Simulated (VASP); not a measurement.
# SbO4 (P6/mmm) in VASP: single point with PBE

Aim: the single point of SbO4 with PBE.

All numbers are computed with VASP 6.6.1; they aren't measurements. Logs are shortened: lines on timing, memory, paths and dates and some standing lists are left out, and cuts for length are marked.

**1. The cell of the first run**

It takes space group P6/mmm (No. 191, hexagonal). Conventional cell: a = 3.159 Å, b = 3.159 Å, c = 10.027 Å, α = 90.00°, β = 90.00°, γ = 120.00°. Sb (site symmetry 6/mmm) has 2 O at 1.85 Å within 2.4 Å. O (site symmetry 6mm) has 1 Sb at 1.85 Å within 2.4 Å. O (site symmetry -6m2) has 3 O at 1.82 Å within 2.4 Å.

The cell was generated, and may not be a known phase.

**2. Single point, PBE**

Contents of INCAR:

```
  PREC = Accurate
  ENCUT = 700
  EDIFF = 1E-6
  ISMEAR = 0
  SIGMA = 0.1
  LREAL = F
  LASPH = T
  NELM = 120
  ALGO = Normal
  ISIF = 2
  LWAVE = F
  LCHARG = F
  GGA = PE
  NBANDS = 28
  GGA_COMPAT = F
```

Contents of KPOINTS:

```
Automatic mesh
0
Gamma
  12 12 4
```

Contents of POSCAR:

```
SbO4
1.0
    3.1591870521      0.0000000000      0.0000000000
   -1.5795935261      2.7359362424      0.0000000000
    0.0000000000      0.0000000000     10.0273756941
Sb O
1 4
Direct
    0.0000000000      0.0000000000      0.5000000000
    0.0000000000      0.0000000000      0.3159353315
    0.0000000000      0.0000000000      0.6840646685
    0.3333333333      0.6666666667      0.0000000000
    0.6666666667      0.3333333333      0.0000000000
```

Potentials or basis: VASP PAW PBE potentials, release 64 (Sb_d_GW, O).

Launch:

```bash
> cat potpaw_PBE.64/Sb_d_GW/POTCAR potpaw_PBE.64/O/POTCAR > POTCAR
> mpirun -np 1 vasp_std > vasp.out
```

OUTCAR:

```text
PREC = Accurate
   ENCUT = 700
   EDIFF = 1E-6
   ISMEAR = 0
   LREAL = F
   LASPH = T
   NELM = 120
   ISIF = 2
   GGA = PE

 ion  position               nearest neighbor table
   1  0.000  0.000  0.500-   2 1.85   3 1.85
   2  0.000  0.000  0.316-   1 1.85
   3  0.000  0.000  0.684-   1 1.85
   4  0.333  0.667  0.000-   5 1.82   5 1.82   5 1.82
   5  0.667  0.333  0.000-   4 1.82   4 1.82   4 1.82

  LATTYP: Found a hexagonal cell.
 ALAT       =     3.1591870521
 C/A-ratio  =     3.1740367154

  Lattice vectors:

 A1 = (   3.1591870521,   0.0000000000,   0.0000000000)
 A2 = (  -1.5795935261,   2.7359362424,   0.0000000000)
 A3 = (   0.0000000000,   0.0000000000,  10.0273756941)

Analysis of symmetry for initial positions (statically):
=====================================================================
 Subroutine PRICEL returns:
 Original cell was already a primitive cell.

 Routine SETGRP: Setting up the symmetry group for a
 hexagonal supercell.

 Subroutine GETGRP returns: Found 24 space group operations
 (whereof 24 operations were pure point group operations)
 out of a pool of 24 trial point group operations.

The static configuration has the point symmetry D_6h.

Analysis of symmetry for dynamics (positions and initial velocities):
=====================================================================
 Subroutine PRICEL returns:
 Original cell was already a primitive cell.

 Routine SETGRP: Setting up the symmetry group for a
 hexagonal supercell.

 Subroutine GETGRP returns: Found 24 space group operations
 (whereof 24 operations were pure point group operations)
 out of a pool of 24 trial point group operations.

The dynamic configuration has the point symmetry D_6h.

 Subroutine INISYM returns: Found 24 space group operations
 (whereof 24 operations are pure point group operations),
 and found     1 'primitive' translations

----------------------------------------------------------------------------------------

                                     Primitive cell

  volume of cell :      86.6700

  direct lattice vectors                    reciprocal lattice vectors
     3.159187052  0.000000000  0.000000000     0.316537129  0.182752797  0.000000000
    -1.579593526  2.735936242  0.000000000     0.000000000  0.365505593  0.000000000
     0.000000000  0.000000000 10.027375694     0.000000000  0.000000000  0.099726990

  length of vectors
     3.159187052  3.159187052 10.027375694     0.365505593  0.365505593  0.099726990

  position of ions in fractional coordinates (direct lattice)
     0.000000000  0.000000000  0.500000000
     0.000000000  0.000000000  0.315935332
     0.000000000  0.000000000  0.684064668
     0.333333333  0.666666667  0.000000000
     0.666666667  0.333333333  0.000000000

  ion indices of the primitive-cell ions
   primitive index   ion index
                 1           1
                 2           2
                 3           3
                 4           4
                 5           5

----------------------------------------------------------------------------------------

 KPOINTS: Automatic mesh

Automatic generation of k-mesh.
 Grid dimensions read from file:
 generate k-points for:   12   12    4

 Generating k-lattice:

  Cartesian coordinates                     Fractional coordinates (reciprocal lattice)
     0.026378094  0.015229400  0.000000000     0.083333333  0.000000000  0.000000000
     0.000000000  0.030458799  0.000000000     0.000000000  0.083333333  0.000000000
     0.000000000  0.000000000  0.024931748     0.000000000  0.000000000  0.250000000

  Length of vectors
     0.030458799  0.030458799  0.024931748

  Shift w.r.t. Gamma in fractional coordinates (k-lattice)
     0.000000000  0.000000000  0.000000000

 Subroutine IBZKPT returns following result:
 ===========================================

 Found     57 irreducible k-points:

 Following reciprocal coordinates:
            Coordinates               Weight
  0.000000  0.000000  0.000000      1.000000
  0.083333  0.000000  0.000000      6.000000
  0.166667  0.000000  0.000000      6.000000
  0.250000  0.000000  0.000000      6.000000
  0.333333  0.000000  0.000000      6.000000
  0.416667  0.000000  0.000000      6.000000
[... 16 lines left out ...]
  0.250000  0.000000  0.250000     12.000000
  0.333333  0.000000  0.250000     12.000000
 [... further k-points ...]
   k-points           NKPTS =     57   k-points in BZ     NKDIM =     57   number of bands    NBANDS=     28
   number of dos      NEDOS =    301   number of ions     NIONS =      5
   total plane-waves  NPLWV =  70560
   dimension x,y,z NGX =    28 NGY =   28 NGZ =   90
   dimension x,y,z NGXF=    56 NGYF=   56 NGZF=  180
   ions per type =               1   4
   NGX,Y,Z   is equivalent  to a cutoff of  14.73, 14.73, 14.92 a.u.
   NGXF,Y,Z  is equivalent  to a cutoff of  29.47, 29.47, 29.84 a.u.
 SYSTEM =  unknown system
   PREC   = accura    normal or accurate (medium, high low for compatibility)
   ISTART =      0    job   : 0-new  1-cont  2-samecut
   ICHARG =      2    charge: 1-file 2-atom 10-const
   ISPIN  =      1    spin polarized calculation?
   LNONCOLLINEAR =      F non collinear calculations
   LSORBIT =      F    spin-orbit coupling
   LASPH  =      T    aspherical Exc in radial PAW
   ENCUT  =  700.0 eV  51.45 Ry    7.17 a.u.   6.82  6.82 21.63*2*pi/ulx,y,z
   NELM   =    120;   NELMIN=  2; NELMDL= -5     # of ELM steps
   EDIFF  = 0.1E-05   stopping-criterion for ELM
   LREAL  =      F    real-space projection
   EDIFFG = 0.1E-04   stopping-criterion for IOM
   NSW    =      0    number of steps for IOM
   IBRION =     -1    ionic relax: 0-MD 1-quasi-New 2-CG
   NFREE  =      0    steps in history (QN), initial steepest desc. (CG)
   ISIF   =      2    stress and relaxation
   ISYM   =      2    0-nonsym 1-usesym 2-fastsym
   POTIM  = 0.5000    time-step for ionic-motion
   TEBEG  =    0.0;   TEEND  =   0.0 temperature during run
   PSTRESS=    0.0 pullay stress
   NELECT =      39.0000    total number of electrons
   NUPDOWN=      -1.0000    fix difference up-down
   EMIN   =  10.00;   EMAX   =-10.00  energy-range for DOS
   EFERMI =   0.00;   METHOD = LEGACY
   ISMEAR =     0;   SIGMA  =   0.10  broadening in eV -4-tet -1-fermi 0-gaus
   EFERMI_NEDOS =   21; number of points for ismear=-14 and -15
   IALGO  =     38    algorithm
   IMIX   =      4    mixing-type and parameters
     AMIX     =   0.40;   BMIX     =  1.00
     AMIX_MAG =   1.60;   BMIX_MAG =  1.00
  volume/ion in A,a.u.               =      17.33       116.98
  Fermi-wavevector in a.u.,A,eV,Ry     =   1.254508  2.370677 21.412724  1.573791
  Thomas-Fermi vector in A             =   2.388310
   LORBIT       =      0    0 simple, 1 ext, 2 COOP (PROOUT), +10 PAW based schemes
   GGA     = PE    functional components
   LHFCALC =     F    Hartree Fock is set to
   AEXX    =    0.0000 exact exchange contribution
   IVDW    =     0    specifies the selected vdW correction
   LEPSILON=     F    determine dielectric tensor
   LRPA    =     F    only Hartree local field effects (RPA)
 non-spin polarized calculation
 Gauss-broadening in eV      SIGMA  =   0.10
  energy-cutoff  :      700.00
  volume of cell :       86.67
 maximum number of plane-waves:      3678
 NGX is ok and might be reduce to    28

 number of electron      38.9999998 magnetization

 Free energy of the ion-electron system (eV)
  ---------------------------------------------------
  ext. energy  EPLUGINS =         0.00000000
  ---------------------------------------------------
  free energy    TOTEN  =       -19.24604000 eV

  energy without entropy =      -19.20786367  energy(sigma->0) =      -19.22695184

 E-fermi :  -0.5208     XC(G=0):  -8.6822

 val. band max:       -0.5249453634   @ k =   0.3333   0.0000   0.0000
 cond. band min:      -0.5206164335   @ k =   0.3333   0.0000   0.2500
 fundamental gap:      0.0043289300
 Fermi energy:        -0.5207760002

 k-point     1 :       0.0000    0.0000    0.0000
  band No.  band energies     occupation
      1     -29.8470      2.00000
      2     -29.7297      2.00000
      3     -29.7297      2.00000
      4     -29.4118      2.00000
      5     -29.4118      2.00000
      6     -21.3535      2.00000
[... 20 lines left out ...]
     27      10.4848      0.00000
     28      11.1611      0.00000

 k-point     2 :       0.0833    0.0000    0.0000
  band No.  band energies     occupation
      1     -29.8426      2.00000
      2     -29.7305      2.00000
      3     -29.7209      2.00000
      4     -29.4157      2.00000
      5     -29.4128      2.00000
      6     -21.2776      2.00000
[... 20 lines left out ...]
     27      10.2678      0.00000
     28      10.5485      0.00000

 k-point     3 :       0.1667    0.0000    0.0000
  band No.  band energies     occupation
      1     -29.8318      2.00000
      2     -29.7314      2.00000
      3     -29.6968      2.00000
      4     -29.4264      2.00000
      5     -29.4154      2.00000
      6     -21.0539      2.00000
[... 20 lines left out ...]
     27       9.4581      0.00000
     28      10.7388      0.00000

 k-point     4 :       0.2500    0.0000    0.0000
  band No.  band energies     occupation
      1     -29.8211      2.00000
      2     -29.7287      2.00000
      3     -29.6638      2.00000
      4     -29.4410      2.00000
      5     -29.4189      2.00000
      6     -20.6953      2.00000
[... 20 lines left out ...]
     27       9.5305      0.00000
     28      11.0391      0.00000

 k-point     5 :       0.3333    0.0000    0.0000
  band No.  band energies     occupation
      1     -29.8161      2.00000
      2     -29.7205      2.00000
      3     -29.6306      2.00000
      4     -29.4555      2.00000
      5     -29.4225      2.00000
      6     -20.2334      2.00000
[... 20 lines left out ...]
     27      10.3010      0.00000
     28      11.1700      0.00000

 k-point     6 :       0.4167    0.0000    0.0000
  band No.  band energies     occupation
      1     -29.8158      2.00000
      2     -29.7113      2.00000
      3     -29.6061      2.00000
      4     -29.4660      2.00000
      5     -29.4251      2.00000
      6     -19.7527      2.00000
[... 463 lines left out ...]
      5     -29.4127      2.00000
      6     -21.2776      2.00000
[... 20 lines left out ...]
     27      10.0511      0.00000
     28      10.2844      0.00000

 k-point    22 :       0.1667    0.0000    0.2500
  band No.  band energies     occupation
      1     -29.8318      2.00000
      2     -29.7314      2.00000
      3     -29.6968      2.00000
      4     -29.4264      2.00000
      5     -29.4154      2.00000
      6     -21.0539      2.00000
[... 20 lines left out ...]
     27       9.4568      0.00000
     28      10.3787      0.00000

 k-point    23 :       0.2500    0.0000    0.2500
  band No.  band energies     occupation
      1     -29.8211      2.00000
      2     -29.7287      2.00000
      3     -29.6638      2.00000
      4     -29.4410      2.00000
      5     -29.4189      2.00000
      6     -20.6953      2.00000
[... 20 lines left out ...]
     27       9.6094      0.00000
     28      10.8231      0.00000

 k-point    24 :       0.3333    0.0000    0.2500
  band No.  band energies     occupation
      1     -29.8161      2.00000
      2     -29.7205      2.00000
      3     -29.6306      2.00000
      4     -29.4555      2.00000
      5     -29.4225      2.00000
      6     -20.2334      2.00000
[... 20 lines left out ...]
     27      10.3067      0.00000
     28      11.2215      0.00000

 [... further k-points ...]
[... 5 lines left out ...]
  --------------------------------------------------------------------------------------
  -------------------------------------------------------------------------------------
  Total       -0.1293312     -0.1293312      0.4105341      0.0000000      0.0000000      0.0000000
  in kB       -2.3908106     -2.3908106      7.5891173      0.0000000      0.0000000      0.0000000
  external PRESSURE =       0.9358320 kB  Pullay stress =       0.0000000 kB

 VOLUME and BASIS-vectors are now :
 -----------------------------------------------------------------------------
  energy-cutoff  :      700.00
  volume of cell :       86.67
      direct lattice vectors                 reciprocal lattice vectors
     3.159187052  0.000000000  0.000000000     0.316537129  0.182752797  0.000000000
    -1.579593526  2.735936242  0.000000000     0.000000000  0.365505593  0.000000000
     0.000000000  0.000000000 10.027375694     0.000000000  0.000000000  0.099726990

 POSITION                                       TOTAL-FORCE (eV/Angst)
 -----------------------------------------------------------------------------------
      0.00000      0.00000      5.01369        -0.000000      0.000000      0.000000
      0.00000      0.00000      3.16800         0.000000      0.000000     -0.150305
      0.00000      0.00000      6.85937         0.000000     -0.000000      0.150305
     -0.00000      1.82396      0.00000         0.000000      0.000000      0.000000
      1.57959      0.91198      0.00000        -0.000000      0.000000      0.000000
 -----------------------------------------------------------------------------------
    total drift:                                0.000000     -0.000000      0.000000

  FREE ENERGIE OF THE ION-ELECTRON SYSTEM (eV)
  ---------------------------------------------------
  free  energy   TOTEN  =       -19.2460400036 eV

  energy  without entropy=      -19.2078636749  energy(sigma->0) =      -19.22695184
```

Wall time 3.8 min (1 thread of Intel Xeon 6975P-C (Granite Rapids), shared host); peak memory 0.38 GiB.

Results:

| Item | Value |
| --- | --- |
| Free energy | -19.2460 eV |
| Pressure | 0.1 GPa |
| Largest force | 0.150 eV/Å |
| Band gap on the k mesh | zero (an odd number of electrons rules out a gap without spin polarisation) |

Forces in eV/Å, atoms in the order of the input:
```
Sb   0.000  0.000  0.000
O    0.000  0.000 -0.150
O    0.000  0.000  0.150
O    0.000  0.000  0.000
O    0.000  0.000  0.000
```

Caveat: spin-orbit coupling is left out, which moves the levels of the heavy elements; an odd number of electrons without spin polarisation forces a metal; a magnetic or distorted state may lie lower.
